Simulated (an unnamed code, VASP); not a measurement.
# Two plane-wave programs on MnS

File INCAR:

```
SYSTEM = MnS
PREC = Accurate ; ENCUT = 520
EDIFF = 1E-6 ; ISMEAR = 0
SIGMA = 0.028000000000000004 ; LREAL = .False.
LASPH = .True. ; NELM = 150
ALGO = Normal ; ISIF = 2
LWAVE = .False. ; LCHARG = .True.
ISPIN = 2 ; MAGMOM = 4 0
LORBIT = 11 ; LMAXMIX = 4
GGA = PE ; LELF = .True.
LVHAR = .True. ; NBANDS = 20
```

The input KPOINTS:

```
regular mesh
0
Gamma
  9 9 9
  0 0 0
```

POSCAR

```
MnS
1.0
    0.0000000000      2.6045000000      2.6045000000
    2.6045000000      0.0000000000      2.6045000000
    2.6045000000      2.6045000000      0.0000000000
Mn S
1 1
Direct
    0.0000000000      0.0000000000      0.0000000000
    0.5000000000      0.5000000000      0.5000000000
```

File input.yaml:

```yaml
crystal:
  lattice:
    - [0.0, 2.6045, 2.6045]
    - [2.6045, 0.0, 2.6045]
    - [2.6045, 2.6045, 0.0]
  atoms:
    - { symbol: Mn, position: [0.0, 0.0, 0.0], spin: 4.0 }
    - { symbol: S, position: [0.5, 0.5, 0.5] }
hamiltonian:
  xc: pbe
  pseudopotentials: { kind: paw }
magnetization:
  spin_polarized: true
kpoints:
  mp_grid: { grid: [9, 9, 9] }
scf:
  occupations: { method: gaussian, width: 0.028 }
output:
  forces: true
  stress: true
  eigenvalues: true
  write_density: true
  write_potential: true
  elf: true
  volumetric_format: npy
```

Alike in both runs: task single point; functional PBE; k mesh 9 × 9 × 9; occupations gaussian, width 0.028 eV; collinear spin.

|  | VASP | unnamed code |
| --- | --- | --- |
| version | VASP 6.6.1 | unnamed code |
| potentials or method | VASP PAW PBE potentials, release 64 (Mn_pv, S) | unnamed-code PAW |
| plane-wave cutoff (eV) | 520 | 420 |
| valence electrons in the cell | 19 | 21 |

```csv
,VASP,unnamed code,unnamed code less VASP
gap on the k mesh at the Fermi level (eV),none,none,-
pressure (GPa),-2.9,-2.8,+0.02
net moment per atom (μB),2.36,2.36,0.000
size of the moment on the site where the two differ most (μB),4.26,4.21,-0.047
```

Site moments also hang on the region over which each program counts them. A gap of «none» marks a metal or a gap that the smearing closes. The functional is the same, so the differences come from potentials, cutoffs and numerics. VASP's potentials hold 19 valence electrons a cell and the unnamed code's 21, so a difference there can come from the potentials and not from the codes.

Run times:

- unnamed code: 1.9 s of wall time on 2 threads of an Arm Neoverse V2, started by `dft run input.yaml --threads 2 --pin off --max-ram 5632MiB --backend cpu --events-out ev --progress --plain --runs-dir out`.

Each run was timed once on a shared host, so it is rough. A time includes anything else that the run computed. The unnamed code was a development build.
